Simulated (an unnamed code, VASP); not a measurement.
## AgI in VASP and in the unnamed code

```
Ag I
1.0
     0.00000    3.23650    3.23650
     3.23650    0.00000    3.23650
     3.23650    3.23650    0.00000
Ag I
1 1
Direct
  0.00000 0.00000 0.00000
  0.75000 0.75000 0.75000
```

Alike in both runs: task single point; functional PBE; k mesh 8 × 8 × 8; occupations gaussian, width 0.05 eV; no spin polarisation.

|  | VASP | unnamed code |
| --- | --- | --- |
| version | VASP 6.6.1 | unnamed code |
| potentials or method | VASP PAW PBE potentials, release 64 (Ag, I) | scalar-relativistic, plane waves, PAW |
| plane-wave cutoff (eV) | 500 | 420 |
| valence electrons in the cell | 18 | 36 |

|  | VASP | unnamed code | unnamed code less VASP |
| --- | --- | --- | --- |
| gap on the k mesh at the Fermi level (eV) | 1.34 | 1.34 | -0.003 |
| least direct gap on the mesh (eV) | 1.34 | 1.34 | -0.003 |
| pressure (GPa) | 2.2 | 2.2 | +0.05 |

VASP's potentials hold 18 valence electrons a cell and the unnamed code's 36, so a difference there can come from the potentials and not from the codes.

Spin-orbit coupling is off throughout.

Cost of the runs:

- unnamed code: 3 s of wall time on 1 thread (processor not recorded), started by `dft run input.yaml --threads 1 --pin off --max-ram 1228MiB --backend cpu --events-out ev --progress --plain --runs-dir out`.

Each time is that of a single run on a shared host, so it is rough. A time includes anything else that the run computed. The unnamed code was a development build.
